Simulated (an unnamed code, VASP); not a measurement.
## MgS3 in VASP and in the unnamed code

```xyz
4
Lattice="4.3747 0.0000 0.0000 -2.1874 3.7886 0.0000 0.0000 0.0000 5.1505" Properties=species:S:1:pos:R:3 pbc="T T T"
Mg    2.1874    1.2629    2.5753
S     0.0000    2.5257    0.0000
S     2.1874    1.2629    0.0000
S     0.0000    2.5257    2.5753
```

Alike in both runs: functional PBE; k mesh 12 × 12 × 10; occupations gaussian, width 0.1 eV; no spin polarisation.

The unnamed code relaxed the structure, and its values are those at the end. VASP's run is a single point on that final structure, the one shown.

|  | VASP | unnamed code |
| --- | --- | --- |
| version | VASP 6.6.1 | unnamed code |
| potentials or method | VASP PAW PBE potentials, release 64 (Mg, S), cutoff 600 eV | scalar-relativistic, plane waves, PAW |
| valence electrons in the cell | 20 | 28 |

|  | VASP | unnamed code | unnamed code less VASP |
| --- | --- | --- | --- |
| gap on the k mesh at the Fermi level (eV) | none | none | - |
| pressure (GPa) | -0.1 | 0.0 | +0.13 |

A gap of «none» marks a metal or a gap that the smearing closes. VASP's potentials hold 20 valence electrons a cell and the unnamed code's 28, so a difference there can come from the potentials and not from the codes.

Cost of the runs:

|  | VASP | unnamed code |
| --- | --- | --- |
| wall time | not given | 70 s |
| run on | 1 core | 1 thread |
| processor | Intel Xeon 8259CL | Intel Xeon Platinum 8488C (Sapphire Rapids) |
| launch command | `mpirun -np 1 vasp_std > vasp.out` | `dft run input.yaml --threads 1 --pin off --max-ram 2560MiB --backend cpu --events-out ev --progress --plain --runs-dir out` |

Each time is that of a single run on a shared host, so it is rough. The unnamed code's time covers its whole relaxation, of 5 steps. The unnamed code was a development build. These times show the scale of the cost.
